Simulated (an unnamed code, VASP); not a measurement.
## Two plane-wave programs on W

```
W
1.0
    -1.56769    1.56769    1.56769
     1.56769   -1.56769    1.56769
     1.56769    1.56769   -1.56769
W
1
Direct
  0.00000 0.00000 0.00000
```

Alike in both runs: task single point; functional LDA; k mesh 15 × 15 × 15; occupations fermi-dirac, width 0.1 eV; no spin polarisation.

```csv
,VASP,unnamed code
version,VASP 6.6.1,unnamed code
potentials or method,"VASP PAW LDA potentials, release 64 (W_sv), cutoff 520 eV","plane waves (420 eV) with PAW, scalar-relativistic"
valence electrons in the cell,14,14
```

```tsv
	VASP	unnamed code	unnamed code less VASP
pressure (GPa)	2.0	0.1	-1.95
```

LDA's correlation is that of Perdew and Zunger in VASP and of Perdew and Wang (1992) in the unnamed code.

Neither program's run includes spin-orbit coupling.

How long it took:

- unnamed code: 0.81 s of wall time on 2 threads of an Arm Neoverse V2, started by `dft run input.yaml --threads 2 --pin off --max-ram 5120MiB --backend cpu --events-out ev --progress --plain --runs-dir out`.

Each run was timed once on a shared host, so it is rough. A run may also have computed things that aren't shown. The unnamed code was a development build. These times show the scale of the cost.
